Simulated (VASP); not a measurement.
Wanted: the native input for a VASP 6.6.1 run.

```yaml
Task: single point
Functional: r2SCAN
Potentials_or_basis: VASP PAW PBE potentials, release 64 (Cs_sv, H)
Cutoff: 550 eV
k_mesh: 6 × 6 × 6
Occupations: gaussian, width 0.01 eV
Spin: no spin polarisation
Dipole_correction: no
Further_INCAR_settings: ALGO = Normal; EDIFF = 1e-06; NBANDS = 12
```

The system is CsH.

```xyz
2
Lattice="3.1880 3.1880 0.0000 -3.1880 3.1880 0.0000 0.0000 3.1880 3.1880" Properties=species:S:1:pos:R:3 pbc="T T T"
Cs    0.0000    0.0000    0.0000
H     0.0000    3.1880    0.0000
```

These files were run (other wordings do the same):

POSCAR

```
CsH
1.0
    3.1880000000      3.1880000000      0.0000000000
   -3.1880000000      3.1880000000      0.0000000000
    0.0000000000      3.1880000000      3.1880000000
Cs H
1 1
Direct
    0.0000000000      0.0000000000      0.0000000000
    0.5000000000      0.5000000000      0.0000000000
```

INCAR.step1

```
SYSTEM = CsH
ALGO = Normal
EDIFF = 1E-5
ENCUT = 550
GGA = PE
GGA_COMPAT = .FALSE.
ISMEAR = 0
LASPH = .TRUE.
LCHARG = .FALSE.
LREAL = .FALSE.
LWAVE = .TRUE.
NBANDS = 12
NELM = 120
PREC = Accurate
SIGMA = 0.01
```

INCAR.step2

```
SYSTEM = CsH
ALGO = Normal
EDIFF = 1E-6
ENCUT = 550
GGA_COMPAT = .FALSE.
ISIF = 2
ISMEAR = 0
ISTART = 1
LASPH = .TRUE.
LCHARG = .FALSE.
LMIXTAU = .TRUE.
LREAL = .FALSE.
LWAVE = .FALSE.
METAGGA = R2SCAN
NBANDS = 12
NELM = 120
PREC = Accurate
SIGMA = 0.01
```

KPOINTS

```
k-points
0
G
  6 6 6
  0 0 0
```

Potentials or basis: VASP PAW PBE potentials, release 64 (Cs_sv, H).

Launch:

```sh
$ cat potpaw_PBE.64/Cs_sv/POTCAR potpaw_PBE.64/H/POTCAR > POTCAR
$ cp INCAR.step1 INCAR
$ mpirun -np 1 vasp_std > vasp.out
$ cp INCAR.step2 INCAR
$ mpirun -np 1 vasp_std > vasp.out
```

Results of the run:

```
Pressure               : 0.1 GPa
Band gap on the k mesh : 2.66 eV
```

Caveat: the PAW data sets were made with another functional, which shifts forces and pressure a little; spin-orbit coupling is left out, which moves the levels of the heavy elements.

Wall time 58 s on 1 thread of Intel Xeon 8481C, on a shared host, peak memory 0.21 GiB.
